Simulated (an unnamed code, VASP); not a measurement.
Two plane-wave programs on Si

```
CELL_PARAMETERS angstrom
0.00000 2.71673 2.71673
2.71673 0.00000 2.71673
2.71673 2.71673 0.00000
ATOMIC_POSITIONS crystal
Si 0.00000 0.00000 0.00000
Si 0.25000 0.25000 0.25000
```

Alike in both runs: task single point; functional PBEsol; k mesh 14 × 14 × 14; occupations gaussian, width 0.1 eV; non-collinear spin, spin-orbit coupling.

|  | VASP | unnamed code |
| --- | --- | --- |
| version | VASP 6.6.1 | unnamed code |
| potentials or method | VASP PAW PBE potentials, release 64 (Si) | plane waves, PAW |
| plane-wave cutoff (eV) | 500 | 420 |
| valence electrons in the cell | 8 | 8 |

|  | VASP | unnamed code | unnamed code less VASP |
| --- | --- | --- | --- |
| pressure (GPa) | 0.1 | 0.0 | -0.12 |

VASP's potentials were made for PBE, not for PBEsol, and the unnamed code warns of the same on its side.

Time and hardware:

|  | VASP | unnamed code |
| --- | --- | --- |
| wall time | not given | 23 s |
| run on | 1 core | 2 threads |
| processor | virtual AMD Turin | Intel Xeon Platinum 8488C (Sapphire Rapids) |
| launch command | `mpirun -np 1 vasp_ncl > vasp.out` | `dft run input.yaml --threads 2 --pin off --max-ram 5120MiB --backend cpu --events-out ev --progress --plain --runs-dir out` |

Each time is that of a single run on a host shared with other jobs, which can slow it. A time includes anything else that the run computed. The unnamed code was a development build.
